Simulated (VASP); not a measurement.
# Yb3BP3 (Pm-3m) in VASP: further runs

Yb3BP3 is run at these levels: PBE; tasks: single point, relaxation of cell and atoms.

Everything below comes from runs of VASP 6.6.1. Logs are shortened: lines on timing, memory, paths and dates and some standing lists are left out, and cuts for length are marked.

## 1. The cell of the first run

It takes space group Pm-3m (No. 221, cubic). Conventional cell: a = 5.196 Å, b = 5.196 Å, c = 5.196 Å, α = 90.00°, β = 90.00°, γ = 90.00°. Yb (site symmetry 4/mmm) has 2 B at 2.60 Å and 4 P at 2.60 Å within 3.4 Å. B (site symmetry m-3m) has 6 Yb at 2.60 Å within 3.4 Å. Within 3.4 Å of P (site symmetry 4/mmm) lie 4 Yb at 2.60 Å.

The cell was generated, and may not be a known phase.

## 2. Single point, PBE

INCAR reads:

```
SYSTEM = Yb3BP3
PREC = Accurate
ENCUT = 520
EDIFF = 1E-7
ISMEAR = 0
SIGMA = 0.1
LREAL = .False.
LASPH = .True.
NELM = 80
ALGO = Normal
ISIF = 2
LWAVE = .False.
LCHARG = .False.
GGA = PE
NBANDS = 54
```

KPOINTS reads:

```
regular mesh
0
Gamma
  4 4 4
  0 0 0
```

POSCAR reads:

```
Yb3BP3
1.0
    5.1955090500      0.0000000000      0.0000000000
    0.0000000000      5.1955090500      0.0000000000
    0.0000000000      0.0000000000      5.1955090500
Yb B P
3 1 3
Direct
    0.5000000000      0.5000000000      0.0000000000
    0.0000000000      0.5000000000      0.5000000000
    0.5000000000      0.0000000000      0.5000000000
    0.5000000000      0.5000000000      0.5000000000
    0.5000000000      0.0000000000      0.0000000000
    0.0000000000      0.5000000000      0.0000000000
    0.0000000000      0.0000000000      0.5000000000
```

Potentials or basis: VASP PAW PBE potentials, release 64 (Yb, B, P).

The run is started by

```
$ cat potpaw_PBE.64/Yb/POTCAR potpaw_PBE.64/B/POTCAR potpaw_PBE.64/P/POTCAR > POTCAR
$ mpirun -np 1 vasp_std > vasp.out
```

OUTCAR:

```text
SYSTEM = Yb3BP3
   PREC = Accurate
   ENCUT = 520
   EDIFF = 1E-7
   ISMEAR = 0
   LREAL = .False.
   LASPH = .True.
   NELM = 80
   ISIF = 2
   GGA = PE

 ion  position               nearest neighbor table
   1  0.500  0.500  0.000-   4 2.60   5 2.60   6 2.60   4 2.60   5 2.60   6 2.60   3 3.67   3 3.67
                             3 3.67   2 3.67   3 3.67   2 3.67   2 3.67   2 3.67
   2  0.000  0.500  0.500-   4 2.60   6 2.60   7 2.60   6 2.60   7 2.60   4 2.60   3 3.67   3 3.67
                             1 3.67   1 3.67   3 3.67   1 3.67   1 3.67   3 3.67
   3  0.500  0.000  0.500-   4 2.60   5 2.60   7 2.60   5 2.60   4 2.60   7 2.60   2 3.67   1 3.67
                             2 3.67   1 3.67   1 3.67   2 3.67   1 3.67   2 3.67
   4  0.500  0.500  0.500-   1 2.60   2 2.60   3 2.60   1 2.60   3 2.60   2 2.60
   5  0.500  0.000  0.000-   1 2.60   3 2.60   3 2.60   1 2.60
   6  0.000  0.500  0.000-   1 2.60   2 2.60   2 2.60   1 2.60
   7  0.000  0.000  0.500-   2 2.60   3 2.60   2 2.60   3 2.60

  LATTYP: Found a simple cubic cell.
 ALAT       =     5.1955090500

  Lattice vectors:

 A1 = (   5.1955090500,   0.0000000000,   0.0000000000)
 A2 = (   0.0000000000,   5.1955090500,   0.0000000000)
 A3 = (   0.0000000000,   0.0000000000,   5.1955090500)

Analysis of symmetry for initial positions (statically):
=====================================================================
 Subroutine PRICEL returns:
 Original cell was already a primitive cell.

 Routine SETGRP: Setting up the symmetry group for a
 simple cubic supercell.

 Subroutine GETGRP returns: Found 48 space group operations
 (whereof 48 operations were pure point group operations)
 out of a pool of 48 trial point group operations.

The static configuration has the point symmetry O_h .

Analysis of symmetry for dynamics (positions and initial velocities):
=====================================================================
 Subroutine PRICEL returns:
 Original cell was already a primitive cell.

 Routine SETGRP: Setting up the symmetry group for a
 simple cubic supercell.

 Subroutine GETGRP returns: Found 48 space group operations
 (whereof 48 operations were pure point group operations)
 out of a pool of 48 trial point group operations.

The dynamic configuration has the point symmetry O_h .

[... 93 lines left out ...]
   EDIFF  = 0.1E-06   stopping-criterion for ELM
   LREAL  =      F    real-space projection
   EDIFFG = 0.1E-05   stopping-criterion for IOM
   NSW    =      0    number of steps for IOM
   IBRION =     -1    ionic relax: 0-MD 1-quasi-New 2-CG
   NFREE  =      0    steps in history (QN), initial steepest desc. (CG)
   ISIF   =      2    stress and relaxation
   ISYM   =      2    0-nonsym 1-usesym 2-fastsym
   POTIM  = 0.5000    time-step for ionic-motion
   TEBEG  =    0.0;   TEEND  =   0.0 temperature during run
   PSTRESS=    0.0 pullay stress
   NELECT =      90.0000    total number of electrons
   NUPDOWN=      -1.0000    fix difference up-down
   EMIN   =  10.00;   EMAX   =-10.00  energy-range for DOS
   EFERMI =   0.00;   METHOD = LEGACY
   ISMEAR =     0;   SIGMA  =   0.10  broadening in eV -4-tet -1-fermi 0-gaus
   EFERMI_NEDOS =   21; number of points for ismear=-14 and -15
   IALGO  =     38    algorithm
   IMIX   =      4    mixing-type and parameters
     AMIX     =   0.40;   BMIX     =  1.00
     AMIX_MAG =   1.60;   BMIX_MAG =  1.00
  volume/ion in A,a.u.               =      20.03       135.20
  Fermi-wavevector in a.u.,A,eV,Ry     =   1.412085  2.668454 27.129807  1.993985
  Thomas-Fermi vector in A             =   2.533870
   LORBIT       =      0    0 simple, 1 ext, 2 COOP (PROOUT), +10 PAW based schemes
   GGA     = PE    functional components
   LHFCALC =     F    Hartree Fock is set to
   AEXX    =    0.0000 exact exchange contribution
   IVDW    =     0    specifies the selected vdW correction
   LEPSILON=     F    determine dielectric tensor
   LRPA    =     F    only Hartree local field effects (RPA)
 non-spin polarized calculation
 Gauss-broadening in eV      SIGMA  =   0.10
  energy-cutoff  :      520.00
  volume of cell :      140.24
 maximum number of plane-waves:      3840
 NGX is ok and might be reduce to    40

 number of electron      89.9999929 magnetization

 Free energy of the ion-electron system (eV)
  ---------------------------------------------------
  ext. energy  EPLUGINS =         0.00000000
  ---------------------------------------------------
  free energy    TOTEN  =       -33.25512606 eV

  energy without entropy =      -33.19745658  energy(sigma->0) =      -33.22629132

 E-fermi :   3.0797     XC(G=0): -10.6310

 val. band max:        3.0630231516   @ k =   0.2500   0.2500   0.0000
 cond. band min:       3.0824714947   @ k =   0.5000   0.2500   0.2500
 fundamental gap:      0.0194483431
 Fermi energy:         3.0797449587

 k-point     1 :       0.0000    0.0000    0.0000
  band No.  band energies     occupation
      1     -47.7369      2.00000
      2     -47.7168      2.00000
      3     -47.7168      2.00000
      4     -20.1186      2.00000
      5     -20.1186      2.00000
      6     -20.1186      2.00000
[... 559 lines left out ...]
     53       9.2394      0.00000
     54      10.0819      0.00000

------------------------ aborting loop because EDIFF is reached ----------------------------------------

  FORCE on cell =-STRESS in cart. coord.  units (eV):
  Direction    XX          YY          ZZ          XY          YZ          ZX
  --------------------------------------------------------------------------------------
  -------------------------------------------------------------------------------------
  Total        9.4689316      9.4689316      9.4689316     -0.0000000      0.0000000     -0.0000000
  in kB      108.1750847    108.1750847    108.1750847     -0.0000000      0.0000000     -0.0000000
  external PRESSURE =     108.1750847 kB  Pullay stress =       0.0000000 kB

 VOLUME and BASIS-vectors are now :
 -----------------------------------------------------------------------------
  energy-cutoff  :      520.00
  volume of cell :      140.24
      direct lattice vectors                 reciprocal lattice vectors
     5.195509050  0.000000000  0.000000000     0.192473921  0.000000000  0.000000000
     0.000000000  5.195509050  0.000000000     0.000000000  0.192473921  0.000000000
     0.000000000  0.000000000  5.195509050     0.000000000  0.000000000  0.192473921

 POSITION                                       TOTAL-FORCE (eV/Angst)
 -----------------------------------------------------------------------------------
      2.59775      2.59775      0.00000         0.000000      0.000000      0.000000
      0.00000      2.59775      2.59775         0.000000      0.000000      0.000000
      2.59775      0.00000      2.59775         0.000000      0.000000      0.000000
      2.59775      2.59775      2.59775         0.000000      0.000000      0.000000
      2.59775      0.00000      0.00000         0.000000      0.000000      0.000000
      0.00000      2.59775      0.00000         0.000000      0.000000      0.000000
      0.00000      0.00000      2.59775         0.000000      0.000000      0.000000
 -----------------------------------------------------------------------------------
    total drift:                               -0.000000     -0.000000     -0.000000

  FREE ENERGIE OF THE ION-ELECTRON SYSTEM (eV)
  ---------------------------------------------------
  free  energy   TOTEN  =       -33.2551260573 eV

  energy  without entropy=      -33.1974565797  energy(sigma->0) =      -33.22629132
```

stdout:

```text
POSCAR found type information on POSCAR YbB P
 POSCAR found :  3 types and       7 ions
 scaLAPACK will be used
 LDA part: xc-table for (Slater+PW92), standard interpolation
 POSCAR, INCAR and KPOINTS ok, starting setup
 FFT: planning ... GRIDC
 FFT: planning ... GRID_SOFT
 FFT: planning ... GRID
 WAVECAR not read
 entering main loop
```

Run time: 12 min. Hardware: 1 thread of Intel Xeon 8259CL, shared host; peak memory 0.29 GiB.

Results:

| Quantity | Value |
| --- | --- |
| Free energy | -33.2551 eV |
| Pressure | 10.8 GPa |
| Band gap on the k mesh | zero (bands 45 and 46 overlap by 1.31 eV) |

Caveat: the cell stands under pressure; spin-orbit coupling is left out, which moves the levels of the heavy elements. Spin polarisation is off, so any magnetic state and its effect on volume and gap are missing.

## 3. Single point, PBE

This run uses another cell than the first one, of 23.11 Å³/atom.

INCAR reads:

```
SYSTEM = Yb3BP3
ALGO = Normal
EDIFF = 1E-7
ENCUT = 520
GGA = PE
ISIF = 2
ISMEAR = 0
LASPH = .TRUE.
LCHARG = .FALSE.
LREAL = .FALSE.
LWAVE = .FALSE.
NBANDS = 54
NELM = 80
PREC = Accurate
SIGMA = 0.1
```

KPOINTS reads:

```
k-points
0
G
  4 4 4
  0 0 0
```

Edit POSCAR of step 2 so:

```diff
@@ -2,5 +2,5 @@
 1.0
-    5.1955090500      0.0000000000      0.0000000000
-    0.0000000000      5.1955090500      0.0000000000
-    0.0000000000      0.0000000000      5.1955090500
+    5.4487901162      0.0000000000      0.0000000000
+    0.0000000000      5.4487901162      0.0000000000
+    0.0000000000      0.0000000000      5.4487901162
 Yb B P
```

Potentials or basis: VASP PAW PBE potentials, release 64 (Yb, B, P).

The run is started by

```
$ cat potpaw_PBE.64/Yb/POTCAR potpaw_PBE.64/B/POTCAR potpaw_PBE.64/P/POTCAR > POTCAR
$ mpirun -np 1 vasp_std > vasp.out
```

It took 17 min on 1 thread of Intel Xeon 8259CL, shared host; peak memory 0.32 GiB.

Results (log left out):

| Quantity | Value |
| --- | --- |
| Free energy | -33.9035 eV |
| Pressure | -0.1 GPa |
| Band gap on the k mesh | zero (bands 45 and 46 overlap by 1.05 eV) |

Levels at points of the mesh, in eV from the Fermi level:
```csv
k point,band 41,band 42,band 43,band 44,band 45,band 46,band 47,band 48,band 49,band 50
"(0.00, 0.00, 0.00)",0.40,0.40,0.40,0.81,0.81,0.81,1.31,1.31,1.31,2.11
"(0.50, 0.00, 0.00)",-0.38,-0.37,-0.34,-0.18,0.08,0.46,0.46,1.24,1.24,1.78
"(0.50, 0.50, 0.00)",-0.38,-0.35,-0.32,-0.28,-0.28,-0.15,-0.09,-0.09,1.13,4.89
"(0.50, 0.50, 0.50)",-0.39,-0.39,-0.39,-0.38,-0.24,-0.24,-0.24,0.72,0.72,5.70
```

Caveat: spin-orbit coupling is left out, which moves the levels of the heavy elements.

## 4. Relaxation of cell and atoms, PBE

INCAR reads:

```
  PREC = Accurate
  ENCUT = 600
  EDIFF = 1E-6
  ISMEAR = 0
  SIGMA = 0.1
  LREAL = F
  LASPH = T
  NELM = 100
  ALGO = Normal
  ISIF = 3
  LWAVE = F
  LCHARG = F
  GGA = PE
  IBRION = 2
  NSW = 90
  EDIFFG = -0.04
```

KPOINTS reads:

```
Automatic mesh
0
Gamma
  4 4 4
```

Edit POSCAR of step 3 so:

```diff
@@ -2,5 +2,5 @@
 1.0
-    5.4487901162      0.0000000000      0.0000000000
-    0.0000000000      5.4487901162      0.0000000000
-    0.0000000000      0.0000000000      5.4487901162
+    5.1955090500      0.0000000000      0.0000000000
+    0.0000000000      5.1955090500      0.0000000000
+    0.0000000000      0.0000000000      5.1955090500
 Yb B P
```

The run is started by

```
$ cat potpaw_PBE.64/Yb/POTCAR potpaw_PBE.64/B/POTCAR potpaw_PBE.64/P/POTCAR > POTCAR
$ mpirun -np 1 vasp_std > vasp.out
```

Run time: 46 min. Hardware: 1 thread of Intel Xeon 8259CL, shared host; peak memory 0.34 GiB.

It converged, with:

* Free energy: -33.9003 eV
* Relaxed volume: 23.24 Å³/atom
* Relaxed cell: a = 5.459 Å, b = 5.459 Å, c = 5.459 Å, α = 90.00°, β = 90.00°, γ = 90.00°
* Space group after relaxing (to 0.1 Å): Pm-3m (No. 221)
* Energy gained by relaxing: 91.9 meV/atom
* Ionic steps: 3
* Pressure after relaxing: -0.2 GPa
* Band gap on the k mesh: zero (bands 45 and 46 overlap by 1.04 eV)

Step by step:
| step | energy change (eV) | largest force (eV/Å) | pressure (GPa) | volume (Å³) |
| --- | --- | --- | --- | --- |
| 1 | 0.0000 | 0.0000 | 10.67 | 140.24 |
| 2 | -0.5898 | 0.0000 | -1.20 | 169.09 |
| 3 | -0.6435 | 0.0000 | -0.20 | 162.67 |

Final structure:
```
CELL_PARAMETERS angstrom
5.45890 0.00000 0.00000
0.00000 5.45890 0.00000
0.00000 0.00000 5.45890
ATOMIC_POSITIONS crystal
Yb 0.50000 0.50000 0.00000
Yb 0.00000 0.50000 0.50000
Yb 0.50000 0.00000 0.50000
B 0.50000 0.50000 0.50000
P 0.50000 0.00000 0.00000
P 0.00000 0.50000 0.00000
P 0.00000 0.00000 0.50000
```

Levels at points of the mesh, in eV from the Fermi level:
```tsv
k point	band 42	band 43	band 44	band 45	band 46	band 47	band 48	band 49
(0.00, 0.00, 0.00)	0.39	0.39	0.80	0.80	0.80	1.32	1.32	1.32
(0.50, 0.00, 0.00)	-0.37	-0.34	-0.18	0.08	0.45	0.45	1.23	1.23
(0.50, 0.50, 0.00)	-0.35	-0.32	-0.28	-0.28	-0.15	-0.09	-0.09	1.12
(0.50, 0.50, 0.50)	-0.39	-0.39	-0.38	-0.23	-0.23	-0.23	0.72	0.72
```

Caveat: the volume moved by over 15 % at a fixed basis, so the end points are rough; spin-orbit coupling is left out, which moves the levels of the heavy elements. Spin polarisation is off, so any magnetic state and its effect on volume and gap are missing.

## 5. Overview

```csv
task,cell,cutoff (eV),gap on the mesh (eV),pressure (GPa)
single point,"a = 5.196 Å, 7 atoms",520,none,10.8
single point,"a = 5.449 Å, 7 atoms",520,none,-0.1
relaxation of cell and atoms,"relaxed from a = 5.196 Å, 7 atoms",600,none,-0.2
```

Alike in all rows: level PBE; potentials or basis VASP PAW PBE potentials, release 64 (Yb, B, P); no spin polarisation; k mesh 4 × 4 × 4; smearing gaussian 0.1 eV.

Caveats: spin-orbit coupling is left out, which moves the levels of the heavy elements; the cell stands under pressure (at least some runs); the volume moved by over 15 % at a fixed basis, so the end points are rough (at least some runs).

Total energies depend on the potentials used, so only differences within one code and one set of settings carry meaning.

The gap in the log of VASP goes by the Fermi energy; the results here count the filled bands.